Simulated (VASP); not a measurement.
# Te2Mo (P6_3/mmc) in VASP: a series of runs

The runs below take Te2Mo through single point, with r2SCAN.

Program: VASP 6.6.1. These are calculated values, not measurements. Logs are shortened: lines on timing, memory, paths and dates and some standing lists are left out, and cuts for length are marked.

**Experimental background.**

From “Broadband infrared study of pressure-tunable Fano resonance and metallization transition in 2H-MoTe2”, 2022, pmc:9569381, for a bulk crystal of Te2Mo at 300 K: band gap 0.88 ± 0.05 eV (indirect).

How close the calculation comes is told below.

### Step 1. The cell of the first run

Symmetry: P6_3/mmc, No. 194, hexagonal system. The conventional cell has a = 3.563 Å, b = 3.563 Å, c = 14.728 Å, α = 90.00°, β = 90.00°, γ = 120.00°. Te (site symmetry 3m) has 3 Mo at 2.73 Å and 7 Te at 3.56 to 3.58 Å within 3.6 Å. Mo (site symmetry -6m2) has 6 Te at 2.73 Å and 6 Mo at 3.56 Å within 3.6 Å.

### Step 2. Single point, r2SCAN

File POSCAR:

```
Te2Mo
1.0
    3.5633803268      0.0000000000      0.0000000000
   -1.7816901634      3.0859778864      0.0000000000
    0.0000000000      0.0000000000     14.7278085401
Te Mo
4 2
Direct
    0.3333333333      0.6666666667      0.6284871759
    0.6666666667      0.3333333333      0.1284871759
    0.3333333333      0.6666666667      0.8715128241
    0.6666666667      0.3333333333      0.3715128241
    0.3333333333      0.6666666667      0.2500000000
    0.6666666667      0.3333333333      0.7500000000
```

File INCAR.step1:

```
SYSTEM = Te2Mo
PREC = Accurate ; ENCUT = 550
ISMEAR = 0 ; SIGMA = 0.02
LREAL = .False. ; LASPH = .True.
NELM = 120 ; NBANDS = 35
GGA = PE ; ALGO = Normal
EDIFF = 1E-5 ; LWAVE = .True.
LCHARG = .False. ; GGA_COMPAT = .False.
```

File INCAR.step2:

```
SYSTEM = Te2Mo
PREC = Accurate ; ENCUT = 550
EDIFF = 1E-6 ; ISMEAR = 0
SIGMA = 0.02 ; LREAL = .False.
LASPH = .True. ; NELM = 120
ALGO = Normal ; ISIF = 2
LWAVE = .False. ; LCHARG = .False.
METAGGA = R2SCAN ; LMIXTAU = .True.
NBANDS = 35 ; ISTART = 1
GGA_COMPAT = .False.
```

File KPOINTS:

```
regular mesh
0
Gamma
  9 9 2
  0 0 0
```

Potentials or basis: VASP PAW PBE potentials, release 64 (Te, Mo_sv).

The run is started by

```bash
> cat potpaw_PBE.64/Te/POTCAR potpaw_PBE.64/Mo_sv/POTCAR > POTCAR
> cp INCAR.step1 INCAR
> mpirun -np 1 vasp_std > vasp.out
> cp INCAR.step2 INCAR
> mpirun -np 1 vasp_std > vasp.out
```

OUTCAR:

```text
SYSTEM = Te2Mo
   PREC = Accurate
   ENCUT = 550
   EDIFF = 1E-6
   ISMEAR = 0
   LREAL = .False.
   LASPH = .True.
   NELM = 120
   ISIF = 2
   METAGGA = R2SCAN
   ISTART = 1

 ion  position               nearest neighbor table
   1  0.333  0.667  0.628-   6 2.73   6 2.73   6 2.73   3 3.58
   2  0.667  0.333  0.128-   5 2.73   5 2.73   5 2.73   4 3.58
   3  0.333  0.667  0.872-   6 2.73   6 2.73   6 2.73   1 3.58
   4  0.667  0.333  0.372-   5 2.73   5 2.73   5 2.73   2 3.58
   5  0.333  0.667  0.250-   2 2.73   4 2.73   2 2.73   4 2.73   2 2.73   4 2.73
   6  0.667  0.333  0.750-   1 2.73   3 2.73   1 2.73   3 2.73   1 2.73   3 2.73

  LATTYP: Found a hexagonal cell.
 ALAT       =     3.5633803268
 C/A-ratio  =     4.1331003680

  Lattice vectors:

 A1 = (   3.5633803268,   0.0000000000,   0.0000000000)
 A2 = (  -1.7816901634,   3.0859778864,   0.0000000000)
 A3 = (   0.0000000000,   0.0000000000,  14.7278085401)

Analysis of symmetry for initial positions (statically):
=====================================================================
 Subroutine PRICEL returns:
 Original cell was already a primitive cell.

 Routine SETGRP: Setting up the symmetry group for a
 hexagonal supercell.

 Subroutine GETGRP returns: Found 24 space group operations
 (whereof 12 operations were pure point group operations)
 out of a pool of 24 trial point group operations.

The static configuration has the point symmetry D_3d.
 The point group associated with its full space group is D_6h.

Analysis of symmetry for dynamics (positions and initial velocities):
=====================================================================
 Subroutine PRICEL returns:
 Original cell was already a primitive cell.

 Routine SETGRP: Setting up the symmetry group for a
 hexagonal supercell.

 Subroutine GETGRP returns: Found 24 space group operations
 (whereof 12 operations were pure point group operations)
 out of a pool of 24 trial point group operations.

The dynamic configuration has the point symmetry D_3d.
 The point group associated with its full space group is D_6h.

 Subroutine INISYM returns: Found 24 space group operations
 (whereof 12 operations are pure point group operations),
 and found     1 'primitive' translations

----------------------------------------------------------------------------------------

                                     Primitive cell

  volume of cell :     161.9545

  direct lattice vectors                    reciprocal lattice vectors
     3.563380327  0.000000000  0.000000000     0.280632408  0.162023196  0.000000000
    -1.781690163  3.085977886  0.000000000     0.000000000  0.324046392  0.000000000
     0.000000000  0.000000000 14.727808540     0.000000000  0.000000000  0.067898764

  length of vectors
     3.563380327  3.563380327 14.727808540     0.324046392  0.324046392  0.067898764

  position of ions in fractional coordinates (direct lattice)
     0.333333333  0.666666667  0.628487176
     0.666666667  0.333333333  0.128487176
     0.333333333  0.666666667  0.871512824
     0.666666667  0.333333333  0.371512824
     0.333333333  0.666666667  0.250000000
     0.666666667  0.333333333  0.750000000

  ion indices of the primitive-cell ions
   primitive index   ion index
                 1           1
                 2           2
                 3           3
                 4           4
                 5           5
                 6           6

----------------------------------------------------------------------------------------

 KPOINTS: regular mesh

Automatic generation of k-mesh.
 Grid dimensions read from file:
 generate k-points for:    9    9    2

 Generating k-lattice:

  Cartesian coordinates                     Fractional coordinates (reciprocal lattice)
     0.031181379  0.018002577  0.000000000     0.111111111 -0.000000000  0.000000000
     0.000000000  0.036005155  0.000000000     0.000000000  0.111111111  0.000000000
     0.000000000  0.000000000  0.033949382     0.000000000  0.000000000  0.500000000

  Length of vectors
     0.036005155  0.036005155  0.033949382

  Shift w.r.t. Gamma in fractional coordinates (k-lattice)
     0.000000000  0.000000000  0.000000000

 Subroutine IBZKPT returns following result:
 ===========================================

 Found     24 irreducible k-points:

 Following reciprocal coordinates:
            Coordinates               Weight
  0.000000  0.000000  0.000000      1.000000
  0.111111 -0.000000  0.000000      6.000000
  0.222222  0.000000  0.000000      6.000000
  0.333333 -0.000000  0.000000      6.000000
  0.444444  0.000000  0.000000      6.000000
  0.111111  0.111111  0.000000      6.000000
[... 16 lines left out ...]
  0.333333  0.222222  0.500000     12.000000
  0.333333  0.333333  0.500000      2.000000
   k-points           NKPTS =     24   k-points in BZ     NKDIM =     24   number of bands    NBANDS=     35
[... 33 lines left out ...]
   EFERMI_NEDOS =   21; number of points for ismear=-14 and -15
   IALGO  =     38    algorithm
   IMIX   =      4    mixing-type and parameters
     AMIX     =   0.40;   BMIX     =  1.00
     AMIX_MAG =   1.60;   BMIX_MAG =  1.00
  volume/ion in A,a.u.               =      26.99       182.15
  Fermi-wavevector in a.u.,A,eV,Ry     =   1.121015  2.118412 17.098108  1.256675
  Thomas-Fermi vector in A             =   2.257666
   LORBIT       =      0    0 simple, 1 ext, 2 COOP (PROOUT), +10 PAW based schemes
   METAGGA = R2SCAN    functional components
   LHFCALC =     F    Hartree Fock is set to
   AEXX    =    0.0000 exact exchange contribution
   IVDW    =     0    specifies the selected vdW correction
   LEPSILON=     F    determine dielectric tensor
   LRPA    =     F    only Hartree local field effects (RPA)
 non-spin polarized calculation
 Gauss-broadening in eV      SIGMA  =   0.02
  energy-cutoff  :      550.00
  volume of cell :      161.95
 maximum number of plane-waves:      4776
 NGX is ok and might be reduce to    28

 number of electron      51.9999999 magnetization

 Free energy of the ion-electron system (eV)
  ---------------------------------------------------
  ext. energy  EPLUGINS =         0.00000000
  ---------------------------------------------------
  free energy    TOTEN  =      -155.66585143 eV

  energy without entropy =     -155.66585143  energy(sigma->0) =     -155.66585143

 E-fermi :   7.1821     XC(G=0): -10.5229

 val. band max:        6.9692257880   @ k =   0.0000   0.0000   0.0000
 cond. band min:       8.0198451853   @ k =   0.3333   0.3333   0.0000
 fundamental gap:      1.0506193973
 Fermi energy:         7.1820630593

 k-point     1 :       0.0000    0.0000    0.0000
  band No.  band energies     occupation
      1     -55.7355      2.00000
      2     -55.7355      2.00000
      3     -29.1540      2.00000
      4     -29.1540      2.00000
      5     -29.0664      2.00000
      6     -29.0664      2.00000
[... 27 lines left out ...]
     34      10.4280      0.00000
     35      12.9408      0.00000

 k-point     2 :       0.1111   -0.0000    0.0000
  band No.  band energies     occupation
      1     -55.7344      2.00000
      2     -55.7344      2.00000
      3     -29.1507      2.00000
      4     -29.1507      2.00000
      5     -29.0811      2.00000
      6     -29.0811      2.00000
[... 27 lines left out ...]
     34      10.2672      0.00000
     35      13.4254      0.00000

 k-point     3 :       0.2222    0.0000    0.0000
  band No.  band energies     occupation
      1     -55.7316      2.00000
      2     -55.7316      2.00000
      3     -29.1423      2.00000
      4     -29.1423      2.00000
      5     -29.1181      2.00000
      6     -29.1181      2.00000
[... 27 lines left out ...]
     34      10.5896      0.00000
     35      13.5585      0.00000
[... 723 lines left out ...]
 k-point    23 :       0.3333    0.2222    0.5000
  band No.  band energies     occupation
      1     -55.7255      2.00000
      2     -55.7255      2.00000
      3     -29.1725      2.00000
      4     -29.1725      2.00000
      5     -29.1239      2.00000
      6     -29.1239      2.00000
[... 27 lines left out ...]
     34      10.8425      0.00000
     35      12.2048      0.00000

 k-point    24 :       0.3333    0.3333    0.5000
  band No.  band energies     occupation
      1     -55.7250      2.00000
      2     -55.7250      2.00000
      3     -29.1616      2.00000
      4     -29.1616      2.00000
      5     -29.1437      2.00000
      6     -29.1437      2.00000
[... 27 lines left out ...]
     34      10.9633      0.00000
     35      12.1978      0.00000

------------------------ aborting loop because EDIFF is reached ----------------------------------------

  FORCE on cell =-STRESS in cart. coord.  units (eV):
  Direction    XX          YY          ZZ          XY          YZ          ZX
  --------------------------------------------------------------------------------------
  -------------------------------------------------------------------------------------
  Total        0.0821917      0.0821917      0.1772553      0.0000000      0.0000000      0.0000000
  in kB        0.8131023      0.8131023      1.7535444      0.0000000      0.0000000      0.0000000
  external PRESSURE =       1.1265830 kB  Pullay stress =       0.0000000 kB

 VOLUME and BASIS-vectors are now :
 -----------------------------------------------------------------------------
  energy-cutoff  :      550.00
  volume of cell :      161.95
      direct lattice vectors                 reciprocal lattice vectors
     3.563380327  0.000000000  0.000000000     0.280632408  0.162023196  0.000000000
    -1.781690163  3.085977886  0.000000000     0.000000000  0.324046392  0.000000000
     0.000000000  0.000000000 14.727808540     0.000000000  0.000000000  0.067898764

 POSITION                                       TOTAL-FORCE (eV/Angst)
 -----------------------------------------------------------------------------------
     -0.00000      2.05732      9.25624         0.000000     -0.000000     -0.025609
      1.78169      1.02866      1.89233         0.000000      0.000000     -0.025609
     -0.00000      2.05732     12.83547        -0.000000      0.000000      0.025609
      1.78169      1.02866      5.47157         0.000000      0.000000      0.025609
     -0.00000      2.05732      3.68195        -0.000000      0.000000      0.000000
      1.78169      1.02866     11.04586         0.000000      0.000000      0.000000
 -----------------------------------------------------------------------------------
    total drift:                               -0.000000      0.000000     -0.000000

  FREE ENERGIE OF THE ION-ELECTRON SYSTEM (eV)
  ---------------------------------------------------
  free  energy   TOTEN  =      -155.6658514253 eV

  energy  without entropy=     -155.6658514253  energy(sigma->0) =     -155.66585143
```

It took 8 min on 1 thread of Oxide Virtual Turin-like, shared host; peak memory 0.36 GiB.

What came out:

```yaml
Free_energy: -155.6659 eV
Pressure: 0.1 GPa
Largest_force: 0.026 eV/Å
Band_gap_on_the_k_mesh: 1.05 eV (least direct gap 1.06 eV)
```

Forces on the atoms (eV/Å):
```
Te   0.000  0.000 -0.026
Te   0.000  0.000 -0.026
Te   0.000  0.000  0.026
Te   0.000  0.000  0.026
Mo   0.000  0.000  0.000
Mo   0.000  0.000  0.000
```

Levels at points of the mesh, in eV from the valence-band top:
```
           k point  band 23  band 24  band 25  band 26  band 27  band 28  band 29  band 30
(0.00, 0.00, 0.00)    -1.08    -0.78    -0.71     0.00     3.05     3.05     3.12     3.12
(0.00, 0.00, 0.50)    -1.08    -1.08    -0.15    -0.15     3.08     3.08     3.08     3.08
```

Caveat: the PAW data sets were made with another functional, which shifts forces and pressure a little; spin-orbit coupling is left out, which moves the levels of the heavy elements.

### Step 3. Single point, r2SCAN

POSCAR is that of step 2.

File INCAR.step1:

```
PREC = Accurate
ENCUT = 550
ISMEAR = 0
SIGMA = 0.02
LREAL = F
LASPH = T
NELM = 120
NBANDS = 35
GGA = PE
ALGO = Normal
EDIFF = 1E-5
LWAVE = T
LCHARG = F
GGA_COMPAT = F
```

File INCAR.step2:

```
PREC = Accurate
ENCUT = 550
EDIFF = 1E-6
ISMEAR = 0
SIGMA = 0.02
LREAL = F
LASPH = T
NELM = 120
ALGO = Normal
ISIF = 2
LWAVE = F
LCHARG = F
METAGGA = R2SCAN
LMIXTAU = T
NBANDS = 35
ISTART = 1
GGA_COMPAT = F
```

File KPOINTS:

```
regular mesh
0
Gamma
  9 9 2
```

Potentials or basis: VASP PAW PBE potentials, release 64 (Te, Mo_sv).

The run is started by

```bash
> cat potpaw_PBE.64/Te/POTCAR potpaw_PBE.64/Mo_sv/POTCAR > POTCAR
> cp INCAR.step1 INCAR
> mpirun -np 1 vasp_std > vasp.out
> cp INCAR.step2 INCAR
> mpirun -np 1 vasp_std > vasp.out
```

Wall time 16 min (1 thread of Oxide Virtual Turin-like, shared host); peak memory 0.36 GiB.

Results (log left out):

```
Free energy            : -155.6659 eV
Pressure               : 0.1 GPa
Largest force          : 0.026 eV/Å
Band gap on the k mesh : 1.05 eV (least direct gap 1.06 eV)
```

Forces on the atoms (eV/Å):
```
Te   0.000  0.000 -0.026
Te   0.000  0.000 -0.026
Te   0.000  0.000  0.026
Te   0.000  0.000  0.026
Mo   0.000  0.000  0.000
Mo   0.000  0.000  0.000
```

Stress tensor (GPa, compression positive):
```
0.08 0.00 0.00
0.00 0.08 0.00
0.00 0.00 0.18
```

Levels at points of the mesh, in eV from the valence-band top:
| k point | band 24 | band 25 | band 26 | band 27 | band 28 | band 29 |
| --- | --- | --- | --- | --- | --- | --- |
| (0.00, 0.00, 0.00) | -0.78 | -0.71 | 0.00 | 3.05 | 3.05 | 3.12 |
| (0.00, 0.00, 0.50) | -1.08 | -0.15 | -0.15 | 3.08 | 3.08 | 3.08 |

Caveat: the PAW data sets were made with another functional, which shifts forces and pressure a little; spin-orbit coupling is left out, which moves the levels of the heavy elements.

### Step 4. Single point, r2SCAN, collinear spin

This run uses another cell than the first one, of 24.96 Å³/atom.

File POSCAR:

```
Te2Mo
1.0
    3.5182000000      0.0000000000      0.0000000000
   -1.7591000000      3.0468505760      0.0000000000
    0.0000000000      0.0000000000     13.9736000000
Te Mo
4 2
Direct
    0.3333333330      0.6666666670      0.6210000000
    0.6666666670      0.3333333330      0.1210000000
    0.3333333330      0.6666666670      0.8790000000
    0.6666666670      0.3333333330      0.3790000000
    0.3333333330      0.6666666670      0.2500000000
    0.6666666670      0.3333333330      0.7500000000
```

File INCAR.step1:

```
SYSTEM = Te2Mo
  ALGO = Normal
  EDIFF = 1E-5
  ENCUT = 550
  GGA = PE
  GGA_COMPAT = .FALSE.
  ISMEAR = 0
  ISPIN = 2
  LASPH = .TRUE.
  LCHARG = .FALSE.
  LMAXMIX = 4
  LREAL = .FALSE.
  LWAVE = .TRUE.
  MAGMOM = 0 0 0 0 2 2
  NBANDS = 39
  NELM = 200
  PREC = Accurate
  SIGMA = 0.1
```

File INCAR.step2:

```
SYSTEM = Te2Mo
  ALGO = Normal
  EDIFF = 1E-6
  ENCUT = 550
  GGA_COMPAT = .FALSE.
  ISIF = 2
  ISMEAR = 0
  ISPIN = 2
  ISTART = 1
  LASPH = .TRUE.
  LCHARG = .FALSE.
  LMAXMIX = 4
  LMIXTAU = .TRUE.
  LORBIT = 11
  LREAL = .FALSE.
  LWAVE = .FALSE.
  MAGMOM = 0 0 0 0 2 2
  METAGGA = R2SCAN
  NBANDS = 39
  NELM = 200
  PREC = Accurate
  SIGMA = 0.1
```

File KPOINTS:

```
k-points
0
G
  6 6 2
  0 0 0
```

The run is started by

```bash
> cat potpaw_PBE.64/Te/POTCAR potpaw_PBE.64/Mo_sv/POTCAR > POTCAR
> cp INCAR.step1 INCAR
> mpirun -np 1 vasp_std > vasp.out
> cp INCAR.step2 INCAR
> mpirun -np 1 vasp_std > vasp.out
```

Run time: 14 min. Hardware: 1 thread of Oxide Virtual Turin-like, shared host; peak memory 0.41 GiB.

Results (log left out):

```
Free energy                                           : -155.5847 eV
Pressure                                              : 2.3 GPa
Largest force                                         : 0.048 eV/Å
Band gap on the k mesh                                : 0.94 eV (least direct gap 1.13 eV)
Net moment                                            : 0.00 μB per cell
Valence electrons inside the program's atomic spheres : Te 3.48; Mo 12.36
```

Forces on the atoms (eV/Å):
```
Te   0.000  0.000  0.048
Te   0.000  0.000  0.048
Te   0.000  0.000 -0.048
Te   0.000  0.000 -0.048
Mo   0.000  0.000  0.000
Mo   0.000  0.000  0.000
```

Stress tensor (GPa, compression positive):
```
2.56 0.00 0.00
0.00 2.56 0.00
0.00 0.00 1.93
```

Levels at points of the mesh, in eV from the valence-band top:
Spin up:
| k point | band 23 | band 24 | band 25 | band 26 | band 27 | band 28 | band 29 | band 30 |
| --- | --- | --- | --- | --- | --- | --- | --- | --- |
| (0.00, 0.00, 0.00) | -1.12 | -1.08 | -0.42 | 0.00 | 3.02 | 3.02 | 3.15 | 3.15 |
| (0.50, 0.00, 0.00) | -1.06 | -1.00 | -0.72 | -0.43 | 1.35 | 1.41 | 1.58 | 1.91 |
| (0.00, 0.00, 0.50) | -1.14 | -1.14 | -0.10 | -0.10 | 3.06 | 3.06 | 3.06 | 3.06 |
| (0.50, 0.00, 0.50) | -1.01 | -1.01 | -0.57 | -0.57 | 1.37 | 1.37 | 1.76 | 1.76 |
Spin down:
```csv
k point,band 22,band 23,band 24,band 25,band 26,band 27,band 28,band 29,band 30,band 31
"(0.00, 0.00, 0.00)",-1.12,-1.12,-1.08,-0.42,0.00,3.02,3.02,3.15,3.15,3.26
"(0.50, 0.00, 0.00)",-1.96,-1.06,-1.00,-0.72,-0.43,1.35,1.41,1.58,1.91,2.87
"(0.00, 0.00, 0.50)",-1.14,-1.14,-1.14,-0.10,-0.10,3.06,3.06,3.06,3.06,3.42
"(0.50, 0.00, 0.50)",-2.07,-1.01,-1.01,-0.57,-0.57,1.37,1.37,1.76,1.76,3.30
```

Caveat: the PAW data sets were made with another functional, which shifts forces and pressure a little; spin-orbit coupling is left out, which moves the levels of the heavy elements.

### Step 5. How close it comes

Step 2. Against the measured gap of Te2Mo, 0.88 eV (indirect; 300 K; quoted in “Broadband infrared study of pressure-tunable Fano resonance and metallization transition in 2H-MoTe2”, 2022, pmc:9569381), the calculated 1.05 eV is off by +0.17 eV. Spin-orbit coupling on Mo, Te is left out. The value is that of r2SCAN on a finite k mesh, which can miss the band edges, without temperature or zero-point motion.

Step 3. Against the measured gap of Te2Mo, 0.88 eV (indirect; 300 K; quoted in “Broadband infrared study of pressure-tunable Fano resonance and metallization transition in 2H-MoTe2”, 2022, pmc:9569381), the calculated 1.05 eV is off by +0.17 eV. Spin-orbit coupling on Mo, Te is left out. The value is that of r2SCAN on a finite k mesh, which can miss the band edges, without temperature or zero-point motion.
